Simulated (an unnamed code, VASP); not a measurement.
K: VASP beside the unnamed code

POSCAR

```
K
1.0
    7.6509189710      0.0000000000      0.0000000000
   -3.8254594855      6.6258901912      0.0000000000
    0.0000000000      0.0000000000      4.5474269295
K
3
Direct
    1.0000000000      1.0000000000      1.0000000000
    0.3333333333      0.6666666667      0.5000000000
    0.6666666667      0.3333333333      0.5000000000
```

Contents of INCAR.step1:

```
SYSTEM = K
PREC = Accurate
ENCUT = 550
ISMEAR = -1
SIGMA = 0.1
LREAL = .False.
LASPH = .True.
NELM = 120
NBANDS = 20
GGA = PE
ALGO = Normal
EDIFF = 1E-5
LWAVE = .True.
LCHARG = .False.
GGA_COMPAT = .False.
```

The input INCAR.step2:

```
SYSTEM = K
PREC = Accurate
ENCUT = 550
EDIFF = 1E-6
ISMEAR = -1
SIGMA = 0.1
LREAL = .False.
LASPH = .True.
NELM = 120
ALGO = Normal
ISIF = 2
LWAVE = .False.
LCHARG = .False.
METAGGA = R2SCAN
LMIXTAU = .True.
NBANDS = 20
ISTART = 1
GGA_COMPAT = .False.
```

KPOINTS

```
Automatic mesh
0
Gamma
  6 6 8
  0 0 0
```

Input for the unnamed code:

```yaml
crystal:
  lattice:
    - [7.650918971, 0.0, 0.0]
    - [-3.8254594855, 6.6258901912, 0.0]
    - [0.0, 0.0, 4.5474269295]
  atoms:
    - { symbol: K, position: [1.0, 1.0, 1.0] }
    - { symbol: K, position: [0.3333333333, 0.6666666667, 0.5] }
    - { symbol: K, position: [0.6666666667, 0.3333333333, 0.5] }
hamiltonian:
  xc: r2scan
  pseudopotentials:
    kind: paw
    paw:
      K: "pseudopotentials/K.paw"
basis:
  ecutwfc: 500
  fft_grid_basis: typed
kpoints:
  mp_grid: { grid: [6, 6, 8], shift: [0, 0, 0] }
magnetization:
  spin_polarized: false
scf:
  occupations: { method: fermi_dirac, width: 0.1 }
  lower_state_search: "off"
output:
  stress: true
```

Alike in both runs: task single point; functional r2SCAN; k mesh 6 × 6 × 8; occupations fermi-dirac, width 0.1 eV; no spin polarisation.

|  | VASP | unnamed code |
| --- | --- | --- |
| version | VASP 6.6.1 | unnamed code |
| potentials or method | VASP PAW PBE potentials, release 64 (K_sv) | plane waves (500 eV) with PAW, scalar-relativistic |
| plane-wave cutoff (eV) | 550 | 500 |
| valence electrons in the cell | 27 | 27 |

|  | VASP | unnamed code | unnamed code less VASP |
| --- | --- | --- | --- |
| pressure (GPa) | 0.0 | 0.0 | +0.01 |

VASP's potentials were made for PBE, not for r2SCAN. The functional is the same, so the differences come from potentials, cutoffs and numerics.

How long it took:

- unnamed code: 30 s of wall time on 1 thread of an Intel Xeon Platinum 8259CL (Skylake/Cascade Lake), started by `dft run input.yaml --threads 1 --pin off --max-ram 3584MiB --backend cpu --events-out ev --progress --plain --runs-dir out`.

Each time is that of a single run on a host shared with other jobs, which can slow it. A run may also have computed things that aren't shown. The unnamed code was a development build. These times show the scale of the cost.
